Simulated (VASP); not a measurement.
Set up this calculation in VASP 6.6.1, as the native input.

* Task: single point
* Functional: PBE
* Potentials or basis: VASP PAW PBE potentials, release 64 (Si, Ge_d)
* Cutoff: 500 eV
* k mesh: 4 × 4 × 4
* Occupations: gaussian, width 0.2 eV
* Spin: no spin polarisation
* Dipole correction: no
* Further INCAR settings: ALGO = Normal; EDIFF = 1e-06; NBANDS = 41

The structure of SiGe2 lies in POSCAR:

```
SiGe2
1.0
    0.0000000000      3.8733012352      3.8733012352
    3.8733012352      0.0000000000      3.8733012352
    3.8733012352      3.8733012352      0.0000000000
Si Ge
2 4
Direct
    0.7500000000      0.7500000000      0.7500000000
    0.5000000000      0.5000000000      0.5000000000
    0.1250000000      0.6250000000      0.1250000000
    0.1250000000      0.1250000000      0.6250000000
    0.6250000000      0.1250000000      0.1250000000
    0.1250000000      0.1250000000      0.1250000000
```

The cell was generated, and may not be a known phase.

These files were run (other wordings do the same):

INCAR

```
PREC     = Accurate       # precision mode
ENCUT    = 500            # plane-wave cutoff, eV
EDIFF    = 1E-6           # SCF threshold, eV
ISMEAR   = 0              # smearing method
SIGMA    = 0.2            # smearing width, eV
LREAL    = False          # projectors in reciprocal space
LASPH    = True           # aspherical terms in the spheres
NELM     = 120            # most SCF steps
ALGO     = Normal         # electronic algorithm
ISIF     = 2              # what is computed and relaxed
LWAVE    = False          # write WAVECAR
LCHARG   = True           # write CHGCAR
GGA      = PE             # functional
LELF     = True           # ELF
LVHAR    = True         
NBANDS   = 41             # bands
GGA_COMPAT= False
```

KPOINTS

```
Automatic mesh
0
Gamma
  4 4 4
```

Potentials or basis: VASP PAW PBE potentials, release 64 (Si, Ge_d).

Run with:

```sh
$ cat potpaw_PBE.64/Si/POTCAR potpaw_PBE.64/Ge_d/POTCAR > POTCAR
$ mpirun -np 1 vasp_std > vasp.out
```

Results of the run:

- Pressure: -0.1 GPa
- Band gap on the k mesh: zero (bands 32 and 33 overlap by 1.76 eV)

It took 46 s on 1 thread of Intel Xeon 8481C (shared host), peak memory 0.23 GiB.
